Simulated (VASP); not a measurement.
# Zn15O16 (a cell with a defect) in VASP: further runs, part 2 of 2

VASP 6.6.1. The steps go on from the part before.

## 4. Single point, PBE

INCAR

```
SYSTEM = Zn15O16
ALGO = Normal ; EDIFF = 1E-6
ENCUT = 520 ; GGA = PE
GGA_COMPAT = .False. ; ISIF = 2
ISMEAR = -1 ; LASPH = .True.
LCHARG = .False. ; LREAL = Auto
LWAVE = .False. ; NBANDS = 159
NELECT = 278.0 ; NELM = 120
PREC = Accurate ; SIGMA = 0.01
```

KPOINTS

```
k-points
0
Gamma
  1 1 1
  0 0 0
```

POSCAR

```
Zn15O16
1.0
    6.5588355000      0.0000000000      0.0000000000
   -3.2794177500      5.6801181700      0.0000000000
    0.0000000000      0.0000000000     10.5863357400
Zn O
15 16
Direct
    0.3452502765      0.1730733359      0.2543883045
    0.1686795355      0.3361042751      0.0057363569
    0.3276986296      0.1642369000      0.7503374345
    0.1624109281      0.3235524236      0.4917893337
    0.3344672831      0.6676626941      0.2580321527
    0.1686960334      0.8334398789      0.0057313504
    0.3344707001      0.6676579406      0.7441319823
    0.1624046918      0.8397209102      0.4917811156
    0.8290591184      0.1730701670      0.2544107863
    0.6677929147      0.3343495581     -0.0218210536
    0.8378620852      0.1643442922      0.7503117410
    0.8290944593      0.6569215443      0.2543551486
    0.6660206775      0.8334683995      0.0057307837
    0.8378286323      0.6744539260      0.7503490533
    0.6785761185      0.8396798900      0.4917861220
    0.3238952744      0.1623806006      0.4334513955
    0.1704638223      0.3397012073      0.1905314596
    0.3174930517      0.1591745053      0.9426849143
    0.1669278554      0.3324819913      0.6839592261
    0.3344642022      0.6676565322      0.4438667085
    0.1705125788      0.8316643877      0.1905233359
    0.3344667267      0.6676646306      0.9324893185
    0.1668344427      0.8352063915      0.6839495910
    0.8397494461      0.1623490872      0.4334738773
    0.6678025436      0.3343499102      0.1716247288
    0.8429478055      0.1592002090      0.9426617713
    0.6677861283      0.3343768462      0.7664696453
    0.8397619681      0.6782297277      0.4334143667
    0.6624200863      0.8316642117      0.1905233359
    0.8429557423      0.6846560025      0.9426925657
    0.6696536000      0.8352954741      0.6839544086
```

Started as:

```
> cat potpaw_PBE.64/Zn/POTCAR potpaw_PBE.64/O/POTCAR > POTCAR
> mpirun -np 1 vasp_gam > vasp.out
```

Run time: 2.6 min. Hardware: 1 thread of Intel Xeon Platinum 8559C (Emerald Rapids), shared host; peak memory 0.43 GiB.

Results (log left out):

| Item | Value |
| --- | --- |
| Free energy | -129.5556 eV |
| Largest force | 0.079 eV/Å |

Forces on the atoms (eV/Å):
```
Zn   0.008  0.005 -0.038
Zn   0.000  0.022 -0.007
Zn  -0.020 -0.011 -0.019
Zn   0.000  0.027  0.021
Zn  -0.001  0.000 -0.005
Zn   0.019 -0.010 -0.006
Zn   0.000  0.000 -0.007
Zn   0.023 -0.013  0.021
Zn  -0.007  0.006 -0.039
Zn   0.001  0.000  0.005
Zn   0.020 -0.012 -0.019
Zn   0.000 -0.009 -0.039
Zn  -0.019 -0.010 -0.007
Zn   0.000  0.023 -0.020
Zn  -0.023 -0.013  0.022
O    0.056  0.031  0.046
O    0.000 -0.008  0.014
O    0.006  0.003 -0.010
O   -0.002  0.005 -0.015
O   -0.002 -0.002  0.041
O   -0.007  0.002  0.013
O    0.001  0.001  0.012
O    0.005 -0.001 -0.014
O   -0.056  0.032  0.046
O    0.000  0.000 -0.031
O   -0.007  0.003 -0.008
O    0.000 -0.002  0.005
O    0.000 -0.064  0.047
O    0.007  0.004  0.012
O    0.000 -0.009 -0.008
O   -0.003 -0.001 -0.013
```

Levels at points of the mesh, in eV from the Fermi level:
```csv
k point,band 136,band 137,band 138,band 139,band 140,band 141,band 142,band 143
"(0.00, 0.00, 0.00)",-0.94,-0.81,-0.10,-0.10,0.09,2.52,2.97,4.45
```

Caveat: the k points lie up to 1.11 Å⁻¹ apart, too coarse for converged energies, forces and pressures; the cell carries a net charge on a neutralising background, which shifts energy and pressure; the cell is charged against a uniform background, so pressure and absolute levels hang on convention.

## 5. Single point, PBE

INCAR

```
  PREC = Accurate
  ENCUT = 520
  EDIFF = 1E-6
  ISMEAR = -1
  SIGMA = 0.01
  LREAL = Auto
  LASPH = True
  NELM = 120
  ALGO = Normal
  ISIF = 2
  LWAVE = False
  LCHARG = False
  GGA = PE
  NELECT = 278.0
  NBANDS = 159
  GGA_COMPAT = False
```

KPOINTS

```
regular mesh
0
Gamma
  1 1 1
```

POSCAR

```
Zn15O16
1.0
    6.5588355000      0.0000000000      0.0000000000
   -3.2794177500      5.6801181700      0.0000000000
    0.0000000000      0.0000000000     10.5863357400
Zn O
15 16
Direct
    0.6746547085      0.3377542408      0.5022295845
    0.1735613044      0.3288715030      0.0064801459
    0.3348262059      0.1678605922      0.7299271617
    0.1645088853      0.3378190282      0.5020815635
    0.3238605269      0.6623971346      0.2436123380
    0.1735530959      0.8455898022      0.0064809960
    0.3366322430      0.6687725301      0.7577597383
    0.1644956194      0.8275840149      0.5020810912
    0.8401809582      0.1785584331      0.2434888769
    0.6577549606      0.3293165642      0.0057147252
    0.8342179962      0.1661116850      0.7574434816
    0.8401557247      0.6624774146      0.2434877434
    0.6679389554      0.8344099292      0.0098313527
    0.8342001315      0.6689658360      0.7574430093
    0.6679200572      0.8343986618      0.4959284429
    0.3345630475      0.1677285527      0.5182142466
    0.1631791889      0.3395186407      0.1855804547
    0.3348587541      0.1678833030      0.9233235408
    0.1598693453      0.3432007824      0.6944236590
    0.3327851754      0.6668486265      0.4357998946
    0.1631578648      0.8245736902      0.1855842331
    0.3399305670      0.6704253126      0.9425143170
    0.1598523584      0.8175662655      0.6944258316
    0.8354509351      0.1696262245      0.4357055277
    0.6798072443      0.3403298914      0.1846424531
    0.8323303884      0.1623038416      0.9422073175
    0.6851709563      0.3430138144      0.6945282278
    0.8354326129      0.6666787357      0.4357060945
    0.6678707786      0.8343754229      0.1956722374
    0.8323185390      0.6708923804      0.9422087344
    0.6682263357      0.8345507713      0.6842463887
```

Started as:

```
> cat potpaw_PBE.64/Zn/POTCAR potpaw_PBE.64/O/POTCAR > POTCAR
> mpirun -np 1 vasp_gam > vasp.out
```

Wall time 2.4 min (1 thread of Intel Xeon Platinum 8559C (Emerald Rapids), shared host); peak memory 0.42 GiB.

The run converged. Its results:

* Free energy: -129.5553 eV
* Largest force: 0.089 eV/Å

Forces on the atoms (eV/Å):
```
Zn   0.020  0.012 -0.023
Zn   0.007 -0.001 -0.048
Zn  -0.001 -0.001  0.004
Zn  -0.017  0.009 -0.018
Zn   0.022  0.012  0.024
Zn   0.002  0.007 -0.048
Zn   0.020  0.011 -0.017
Zn   0.000 -0.019 -0.018
Zn   0.002 -0.029  0.029
Zn  -0.010 -0.006 -0.044
Zn  -0.004 -0.023 -0.009
Zn  -0.024  0.016  0.029
Zn   0.002  0.001 -0.003
Zn  -0.022  0.008 -0.009
Zn   0.002  0.000 -0.008
O   -0.001 -0.001  0.006
O    0.057 -0.030  0.044
O    0.002  0.002 -0.023
O    0.006 -0.002 -0.010
O    0.002  0.003 -0.022
O    0.003  0.065  0.044
O   -0.012 -0.007  0.020
O    0.001  0.005 -0.009
O    0.004 -0.004 -0.016
O   -0.061 -0.038  0.054
O    0.001  0.012  0.019
O   -0.010 -0.005 -0.007
O   -0.002  0.006 -0.016
O    0.004  0.002  0.041
O    0.012 -0.004  0.020
O   -0.005 -0.003  0.015
```

Levels at points of the mesh, in eV from the Fermi level:
```csv
k point,band 137,band 138,band 139,band 140,band 141,band 142
"(0.00, 0.00, 0.00)",-0.81,-0.10,-0.10,0.09,2.52,2.97
```

Caveat: the k points lie up to 1.11 Å⁻¹ apart, too coarse for converged energies, forces and pressures; the cell carries a net charge on a neutralising background, which shifts energy and pressure; the cell is charged against a uniform background, so pressure and absolute levels hang on convention.
